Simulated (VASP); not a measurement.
Wanted: the native input for a VASP 6.6.1 run.

* Task: single point
* Functional: PBE
* Potentials or basis: VASP PAW PBE potentials, release 64 (Hg_sv_GW, O)
* Cutoff: 700 eV
* k mesh: 4 × 4 × 3
* Occupations: gaussian, width 0.15 eV
* Spin: no spin polarisation
* Dipole correction: no
* Further INCAR settings: ALGO = Normal; EDIFF = 1e-06; NBANDS = 30

The structure of Hg2O lies in POSCAR:

```
Hg2O
1.0
    3.7917536210      0.0000000000      0.0000000000
   -1.8958768105      3.2837549607      0.0000000000
    0.0000000000      0.0000000000      6.1708012976
Hg O
2 1
Direct
    0.3333333333      0.6666666667      0.5000000000
    0.6666666667      0.3333333333      0.0000000000
    0.6666666667      0.3333333333      0.5000000000
```

The cell was generated, and may not be a known phase.

The input as run:

INCAR

```
SYSTEM = Hg2O
PREC     = Accurate       ! precision mode
ENCUT    = 700            ! plane-wave cutoff, eV
EDIFF    = 1E-6           ! SCF threshold, eV
ISMEAR   = 0              ! smearing method
SIGMA    = 0.15           ! smearing width, eV
LREAL    = .False.        ! projectors in reciprocal space
LASPH    = .True.         ! aspherical terms in the spheres
NELM     = 120            ! most SCF steps
ALGO     = Normal         ! electronic algorithm
ISIF     = 2              ! what is computed and relaxed
LWAVE    = .False.        ! write WAVECAR
LCHARG   = .False.        ! write CHGCAR
GGA      = PE             ! functional
NBANDS   = 30             ! bands
GGA_COMPAT= .False.
```

KPOINTS

```
regular mesh
0
Gamma
  4 4 3
  0 0 0
```

Potentials or basis: VASP PAW PBE potentials, release 64 (Hg_sv_GW, O).

Command:

```console
$ cat potpaw_PBE.64/Hg_sv_GW/POTCAR potpaw_PBE.64/O/POTCAR > POTCAR
$ mpirun -np 1 vasp_std > vasp.out
```

Results of the run:

* Pressure: -0.1 GPa
* Band gap on the k mesh: zero (bands 23 and 24 overlap by 0.01 eV)

Caveat: the k points lie up to 0.48 Å⁻¹ apart; semilocal functionals underestimate gaps, and a narrow one can read as zero; spin-orbit coupling is left out, which moves the levels of the heavy elements.

Wall time 30 s on 1 thread of Intel(R) Xeon(R) Platinum 8559C (Emerald Rapids) (shared host), peak memory 0.26 GiB.
